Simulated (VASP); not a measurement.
A run of VASP 6.6.1 is set up as follows.

The input INCAR:

```
  PREC = Accurate
  ENCUT = 500
  EDIFF = 1E-6
  ISMEAR = 0
  SIGMA = 0.1
  LREAL = False
  LASPH = True
  NELM = 120
  ALGO = Normal
  ISIF = 2
  LWAVE = False
  LCHARG = False
  GGA = PS
  NBANDS = 22
  GGA_COMPAT = False
```

The input KPOINTS:

```
regular mesh
0
Gamma
  16 16 16
```

The input POSCAR:

```
Pd
1.0
    0.0000000000      1.9361609602     -1.9361609602
    3.8785182360      0.0000000000      0.0000000000
   -1.9392591180     -3.8753715202     -1.9392105600
Pd
3
Direct
    0.3333333333      0.3333333333      0.6666666667
    0.6666666667      0.6666666667      0.3333333333
    0.0000000000      0.0000000000      0.0000000000
```

Potentials or basis: VASP PAW PBE potentials, release 64 (Pd).

Run with:

```bash
$ cat potpaw_PBE.64/Pd/POTCAR > POTCAR
$ mpirun -np 1 vasp_std > vasp.out
```

Problem. Predict the pressure.

Solution. -0.3 GPa.

Problem. Predict the band gap on the k mesh.

Solution. Zero (bands 15 and 16 overlap by 0.96 eV).

Stress tensor (GPa, compression positive):
```
-0.29  0.00  0.00
 0.00 -0.37  0.02
 0.00  0.02 -0.37
```

Caveat: the PAW data sets were made with another functional, which shifts forces and pressure a little.

Time and hardware: the PBEsol single point behind this (3 atoms in its input) took 6.2 min (wall time) on one MPI rank of virtual AMD Turin. The host was shared, so the time is rough.
